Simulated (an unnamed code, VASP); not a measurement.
# Two plane-wave programs on SnS2

The input POSCAR:

```
SnS2
1.0
    3.7705774507      0.0000000000      0.0000000000
   -1.8852887254      3.2654158593      0.0000000000
    0.0000000000      0.0000000000      5.8084679175
Sn S
1 2
Direct
    0.0000000000      0.0000000000      0.0000000000
    0.3333333333      0.6666666667      0.2454616151
    0.6666666667      0.3333333333      0.7545383849
```

File INCAR.step1:

```
SYSTEM = SnS2
ALGO     = Normal         ! electronic algorithm
EDIFF    = 1E-5           ! SCF threshold, eV
ENCUT    = 400            ! plane-wave cutoff, eV
GGA      = PE             ! functional
GGA_COMPAT= .False.      
ISIF     = 2              ! what is computed and relaxed
ISMEAR   = 0              ! smearing method
KPAR     = 4            
LASPH    = .True.         ! aspherical terms in the spheres
LCHARG   = .False.        ! write CHGCAR
LREAL    = .False.        ! projectors in reciprocal space
LWAVE    = .True.         ! write WAVECAR
NBANDS   = 20             ! bands
NELM     = 120            ! most SCF steps
PREC     = Accurate       ! precision mode
SIGMA    = 0.01           ! smearing width, eV
```

File INCAR.step2:

```
SYSTEM = SnS2
ALGO     = Normal         ! electronic algorithm
EDIFF    = 1E-6           ! SCF threshold, eV
ENCUT    = 400            ! plane-wave cutoff, eV
GGA      = PE             ! functional
GGA_COMPAT= .False.      
HFSCREEN = 0.2079         ! screening, 1/A
ISIF     = 2              ! what is computed and relaxed
ISMEAR   = 0              ! smearing method
ISTART   = 1            
KPAR     = 4            
LASPH    = .True.         ! aspherical terms in the spheres
LCHARG   = .False.        ! write CHGCAR
LHFCALC  = .True.         ! exact exchange
LREAL    = .False.        ! projectors in reciprocal space
LWAVE    = .False.        ! write WAVECAR
NBANDS   = 20             ! bands
NELM     = 120            ! most SCF steps
PREC     = Accurate       ! precision mode
PRECFOCK = Normal       
SIGMA    = 0.01           ! smearing width, eV
```

Contents of KPOINTS:

```
k-points
0
Gamma
  6 6 4
  0 0 0
```

Input for the unnamed code:

```yaml
crystal:
  lattice:
    - [3.7705774507, 0.0, 0.0]
    - [-1.8852887254, 3.2654158593, 0.0]
    - [0.0, 0.0, 5.8084679175]
  atoms:
    - { symbol: Sn, position: [0.0, 0.0, 0.0] }
    - { symbol: S, position: [0.3333333333, 0.6666666667, 0.2454616151] }
    - { symbol: S, position: [0.6666666667, 0.3333333333, 0.7545383849] }
kpoints:
  mp_grid: { grid: [6, 6, 4] }
  band_path:
    path:
      - [0.0, 0.0, 0.0]
      - [0.5, 0.0, 0.0]
      - [0.3333333333, 0.3333333333, 0.0]
      - [0.0, 0.0, 0.5]
      - [0.5, 0.0, 0.5]
      - [0.3333333333, 0.3333333333, 0.5]
      - [0.0, -0.5, 0.25]
      - [0.0, 0.450521, 0.291667]
    npoints: 1
hamiltonian:
  xc: hse06
scf:
  occupations: { method: fixed }
  n_extra_bands: 4
output:
  forces: true
  stress: true
  eigenvalues: true
  write_density: true
  write_potential: true
  elf: true
  volumetric_format: npy
```

Change from the starting cell: epitaxial_xy strain +3.0%.

Alike in both runs: task single point; functional HSE06; k mesh 6 × 6 × 4; no spin polarisation.

|  | VASP | unnamed code |
| --- | --- | --- |
| version | VASP 6.6.1 | unnamed code |
| potentials or method | VASP PAW PBE potentials, release 64 (Sn_d, S) | plane waves, PAW |
| plane-wave cutoff (eV) | 400 | 420 |
| occupations | gaussian, width 0.01 eV | fixed |
| valence electrons in the cell | 26 | 26 |

The unnamed code gave:

* gap on the k mesh at the Fermi level (eV): 2.01
* pressure (GPa): -3.0
* traceless stress, the component that is largest in VASP (GPa): 2.92
* rms of the force components (eV/Å): 0.127

Q: Which values does VASP return?

A: gap on the k mesh at the Fermi level (eV): 2.02; pressure (GPa): -3.1; traceless stress, the component that is largest in VASP (GPa): 2.95; rms of the force components (eV/Å): 0.131.

Atom by atom the forces differ by 0.004 eV/Å (rms over components). The unnamed code's warnings: stress exchange threshold loose, stress scf threshold loose.

Cost of the runs:

|  | unnamed code | VASP |
| --- | --- | --- |
| wall time | 33 s | not given |
| run on | 2 threads | 4 cores (one MPI rank each) |
| processor | AMD EPYC 7R13 (Zen 3) | Intel Xeon Platinum 8259CL (Skylake/Cascade Lake) |
| GPUs | 1 NVIDIA H100 GPU | none |
| launch command | not recorded | `mpirun -np 4 vasp_std > vasp.out` |

Each run was timed once on a host shared with other jobs, which can slow it. A time includes anything else that the run computed. The unnamed code was a development build. These times show the scale of the cost.
